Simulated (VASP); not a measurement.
# InSb3 (I4mm) in VASP: single point with PBEsol+D3(BJ)

Aim: the single point of InSb3 with PBEsol+D3(BJ).

All numbers are computed with VASP 6.6.1; they aren't measurements. Logs are shortened: lines on timing, memory, paths and dates and some standing lists are left out, and cuts for length are marked.

**1. The cell of the first run**

Symmetry: I4mm, No. 107, tetragonal system. Conventional cell: a = 5.179 Å, b = 5.179 Å, c = 7.324 Å, α = 90.00°, β = 90.00°, γ = 90.00°. Within 4.1 Å of In (site symmetry 4mm) lie 14 Sb at 3.11 to 3.77 Å. Sb (site symmetry 2mm) has 4 In at 3.11 to 3.24 Å and 10 Sb at 3.17 to 3.66 Å within 4.1 Å. Sb (site symmetry 4mm) has 8 Sb at 3.17 Å and 6 In at 3.55 to 3.77 Å within 4.2 Å.

**2. Single point, PBEsol+D3(BJ) (atom 1 (In) moved +0.113 Å along Cartesian [0 0 1])**

The input, INCAR:

```
ALGO = Fast
EDIFF = 1E-7
ENCUT = 520
GGA = PS
ISIF = 2
ISMEAR = 0
IVDW = 12
LASPH = T
LCHARG = F
LREAL = F
LWAVE = F
NBANDS = 22
NELM = 80
PREC = Accurate
SIGMA = 0.15
```

The input, KPOINTS:

```
k-points
0
Gamma
  12 12 12
```

The input, POSCAR:

```
InSb3
1.0
    0.0000000000      3.6620664019      3.6620664019
    3.6620664019      0.0000000000      3.6620664019
    3.6620664019      3.6620664019      0.0000000000
In Sb
1 3
Direct
    0.0153601802      0.0153601802     -0.0153601802
    0.2500000000      0.2500000000      0.2500000000
    0.7500000000      0.7500000000      0.7500000000
    0.5000000000      0.5000000000      0.5000000000
```

Potentials or basis: VASP PAW PBE potentials, release 64 (In_d, Sb).

Run with:

```sh
$ cat potpaw_PBE.64/In_d/POTCAR potpaw_PBE.64/Sb/POTCAR > POTCAR
$ mpirun -np 1 vasp_std > vasp.out
```

OUTCAR:

```text
EDIFF = 1E-7
   ENCUT = 520
   GGA = PS
   ISIF = 2
   ISMEAR = 0
   IVDW = 12
   LASPH = T
   LREAL = F
   NELM = 80
   PREC = Accurate
 IVDW          = 12

 ion  position               nearest neighbor table
   1  0.015  0.015  0.985-   3 3.11   3 3.11   2 3.11   2 3.11   3 3.24   3 3.24   2 3.24   2 3.24
                             4 3.55   4 3.66   4 3.66   4 3.66   4 3.66   4 3.77
   2  0.250  0.250  0.250-   1 3.11   1 3.11   4 3.17   4 3.17   4 3.17   4 3.17   1 3.24   1 3.24
                             3 3.66   3 3.66   3 3.66   3 3.66   3 3.66   3 3.66
   3  0.750  0.750  0.750-   1 3.11   1 3.11   4 3.17   4 3.17   4 3.17   4 3.17   1 3.24   1 3.24
                             2 3.66   2 3.66   2 3.66   2 3.66   2 3.66   2 3.66
   4  0.500  0.500  0.500-   2 3.17   2 3.17   2 3.17   3 3.17   3 3.17   3 3.17   3 3.17   2 3.17
                             1 3.55   1 3.66   1 3.66   1 3.66   1 3.66   1 3.77

  LATTYP: Found a face centered cubic cell.
 ALAT       =     7.3241328038

  Lattice vectors:

 A1 = (   0.0000000000,   3.6620664019,   3.6620664019)
 A2 = (   3.6620664019,   0.0000000000,   3.6620664019)
 A3 = (   3.6620664019,   3.6620664019,   0.0000000000)

Analysis of symmetry for initial positions (statically):
=====================================================================
 Subroutine PRICEL returns:
 Original cell was already a primitive cell.

 Routine SETGRP: Setting up the symmetry group for a
 face centered cubic supercell.

 Subroutine GETGRP returns: Found  8 space group operations
 (whereof  8 operations were pure point group operations)
 out of a pool of 48 trial point group operations.

The static configuration has the point symmetry C_4v.

Analysis of symmetry for dynamics (positions and initial velocities):
=====================================================================
 Subroutine PRICEL returns:
 Original cell was already a primitive cell.

 Routine SETGRP: Setting up the symmetry group for a
 face centered cubic supercell.

 Subroutine GETGRP returns: Found  8 space group operations
 (whereof  8 operations were pure point group operations)
 out of a pool of 48 trial point group operations.

The dynamic configuration has the point symmetry C_4v.

 Subroutine INISYM returns: Found  8 space group operations
 (whereof  8 operations are pure point group operations),
 and found     1 'primitive' translations

[... 98 lines left out ...]
   EDIFF  = 0.1E-06   stopping-criterion for ELM
   LREAL  =      F    real-space projection
   EDIFFG = 0.1E-05   stopping-criterion for IOM
   NSW    =      0    number of steps for IOM
   IBRION =     -1    ionic relax: 0-MD 1-quasi-New 2-CG
   NFREE  =      0    steps in history (QN), initial steepest desc. (CG)
   ISIF   =      2    stress and relaxation
   ISYM   =      2    0-nonsym 1-usesym 2-fastsym
   POTIM  = 0.5000    time-step for ionic-motion
   TEBEG  =    0.0;   TEEND  =   0.0 temperature during run
   PSTRESS=    0.0 pullay stress
   NELECT =      28.0000    total number of electrons
   NUPDOWN=      -1.0000    fix difference up-down
   EMIN   =  10.00;   EMAX   =-10.00  energy-range for DOS
   EFERMI =   0.00;   METHOD = LEGACY
   ISMEAR =     0;   SIGMA  =   0.15  broadening in eV -4-tet -1-fermi 0-gaus
   EFERMI_NEDOS =   21; number of points for ismear=-14 and -15
   IALGO  =     68    algorithm
   IMIX   =      4    mixing-type and parameters
     AMIX     =   0.40;   BMIX     =  1.00
     AMIX_MAG =   1.60;   BMIX_MAG =  1.00
  volume/ion in A,a.u.               =      24.56       165.71
  Fermi-wavevector in a.u.,A,eV,Ry     =   1.077436  2.036058 15.794559  1.160867
  Thomas-Fermi vector in A             =   2.213347
   LORBIT       =      0    0 simple, 1 ext, 2 COOP (PROOUT), +10 PAW based schemes
   GGA     = PS    functional components
   LHFCALC =     F    Hartree Fock is set to
   AEXX    =    0.0000 exact exchange contribution
   IVDW    =    12    specifies the selected vdW correction
   LEPSILON=     F    determine dielectric tensor
   LRPA    =     F    only Hartree local field effects (RPA)
 non-spin polarized calculation
 RMM-DIIS sequential band-by-band and
 Gauss-broadening in eV      SIGMA  =   0.15
  energy-cutoff  :      520.00
  volume of cell :       98.22
 maximum number of plane-waves:      2688
   NGX = 19   NGY = 19   NGZ = 19

 number of electron      27.9999999 magnetization

 Free energy of the ion-electron system (eV)
  ---------------------------------------------------
  ext. energy  EPLUGINS =         0.00000000
  ---------------------------------------------------
  free energy    TOTEN  =       -16.07418510 eV

  energy without entropy =      -16.05110446  energy(sigma->0) =      -16.06264478

 E-fermi :   9.1245     XC(G=0): -10.7292

 val. band max:        9.0838046014   @ k =   0.0833   0.0000   0.0000
 cond. band min:       9.1268047741   @ k =   0.0833   0.5000   0.3333
 fundamental gap:      0.0430001727
 Fermi energy:         9.1244527571

 k-point     1 :       0.0000    0.0000    0.0000
  band No.  band energies     occupation
      1      -5.3304      2.00000
      2      -5.3286      2.00000
      3      -5.3286      2.00000
      4      -5.2825      2.00000
      5      -5.2808      2.00000
      6      -3.8565      2.00000
[... 589 lines left out ...]
     21      14.7590      0.00000
     22      15.0368      0.00000

 [... further k-points ...]

------------------------ aborting loop because EDIFF is reached ----------------------------------------

 Edisp (eV)   -2.04507

 E8    (eV) :    -1.4210

  FORCE on cell =-STRESS in cart. coord.  units (eV):
  Direction    XX          YY          ZZ          XY          YZ          ZX
  --------------------------------------------------------------------------------------
  -------------------------------------------------------------------------------------
  Total       0.29388     0.29388     0.23657     0.00000     0.00000     0.00000
  in kB       4.79370     4.79370     3.85887     0.00000     0.00000     0.00000
  external pressure =        4.48 kB  Pullay stress =        0.00 kB

 VOLUME and BASIS-vectors are now :
 -----------------------------------------------------------------------------
  energy-cutoff  :      520.00
  volume of cell :       98.22
      direct lattice vectors                 reciprocal lattice vectors
     0.000000000  3.662066402  3.662066402    -0.136534936  0.136534936  0.136534936
     3.662066402  0.000000000  3.662066402     0.136534936 -0.136534936  0.136534936
     3.662066402  3.662066402  0.000000000     0.136534936  0.136534936 -0.136534936

 POSITION                                       TOTAL-FORCE (eV/Angst)
 -----------------------------------------------------------------------------------
      3.66207      3.66207      0.11250         0.000000      0.000000     -0.383439
      1.83103      1.83103      1.83103        -0.000000     -0.000000      0.119144
      5.49310      5.49310      5.49310         0.000000      0.000000      0.119144
      3.66207      3.66207      3.66207         0.000000      0.000000      0.145151
 -----------------------------------------------------------------------------------
    total drift:                               -0.000000     -0.000000      0.000131

  FREE ENERGIE OF THE ION-ELECTRON SYSTEM (eV)
  ---------------------------------------------------
  free  energy   TOTEN  =       -18.1192504113 eV

  energy  without entropy=      -18.0961697682  energy(sigma->0) =      -18.10771009
```

OSZICAR:

```text
N       E                     dE             d eps       ncg     rms          rms(c)
DAV:   1     0.191502544840E+03    0.19150E+03   -0.11049E+04  7178   0.122E+03
DAV:   2     0.276436832870E+00   -0.19123E+03   -0.18415E+03  7822   0.303E+02
DAV:   3    -0.155995524841E+02   -0.15876E+02   -0.15391E+02  9144   0.880E+01
DAV:   4    -0.161173831429E+02   -0.51783E+00   -0.51584E+00  8050   0.163E+01
DAV:   5    -0.161405491376E+02   -0.23166E-01   -0.23163E-01 10568   0.367E+00    0.435E+00
RMM:   6    -0.160883044335E+02    0.52245E-01   -0.81349E-02  8222   0.268E+00    0.248E+00
RMM:   7    -0.160748528334E+02    0.13452E-01   -0.41685E-02  7942   0.144E+00    0.360E-01
RMM:   8    -0.160740308958E+02    0.82194E-03   -0.58012E-03  9768   0.884E-01    0.626E-02
RMM:   9    -0.160741577426E+02   -0.12685E-03   -0.14865E-03 11365   0.278E-01    0.726E-02
RMM:  10    -0.160741736191E+02   -0.15876E-04   -0.30719E-04 10651   0.197E-01    0.279E-02
RMM:  11    -0.160741811438E+02   -0.75247E-05   -0.11057E-04 10990   0.765E-02    0.293E-02
RMM:  12    -0.160741846042E+02   -0.34604E-05   -0.27506E-05 10483   0.386E-02    0.114E-02
RMM:  13    -0.160741851249E+02   -0.52078E-06   -0.58191E-06 12533   0.140E-02    0.141E-02
RMM:  14    -0.160741851007E+02    0.24210E-07   -0.77436E-07  8946   0.737E-03
   1 F= -.18119250E+02 E0= -.18107710E+02  d E =-.230806E-01
```

It took 5.7 min on 1 thread of Oxide Virtual Turin-like, shared host; peak memory 0.45 GiB.

What came out:

| Item | Value |
| --- | --- |
| Free energy | -18.1193 eV |
| Pressure | 0.4 GPa |
| Largest force | 0.383 eV/Å |
| Band gap on the k mesh | zero (bands 14 and 15 overlap by 3.34 eV) |
| Dispersion energy per atom | -0.511 eV |

Forces on the atoms (eV/Å):
```
In   0.000  0.000 -0.383
Sb   0.000  0.000  0.119
Sb   0.000  0.000  0.119
Sb   0.000  0.000  0.145
```

Stress tensor (GPa, compression positive):
```
0.48 0.00 0.00
0.00 0.48 0.00
0.00 0.00 0.39
```

Levels at points of the mesh, in eV from the Fermi level:
```tsv
k point	band 11	band 12	band 13	band 14	band 15	band 16	band 17	band 18
(0.00, 0.00, 0.00)	-2.71	-2.64	-2.61	-2.61	-1.85	-0.79	-0.79	-0.78
(0.50, 0.00, 0.00)	-3.76	-2.92	-2.90	0.05	0.22	2.16	2.17	3.17
(0.50, 0.50, 0.00)	-5.62	0.76	1.11	1.11	1.79	2.07	2.07	2.08
(0.00, 0.50, 0.50)	-5.54	0.77	1.12	1.13	1.77	2.05	2.07	2.08
```

Caveat: the cell differs from its parent crystal (atom 1 (In) moved +0.113 Å along Cartesian [0 0 1]); the PAW data sets were made with another functional, which shifts forces and pressure a little; spin-orbit coupling is left out, which moves the levels of the heavy elements.

The gap in the log of VASP goes by the Fermi energy; the results here count the filled bands.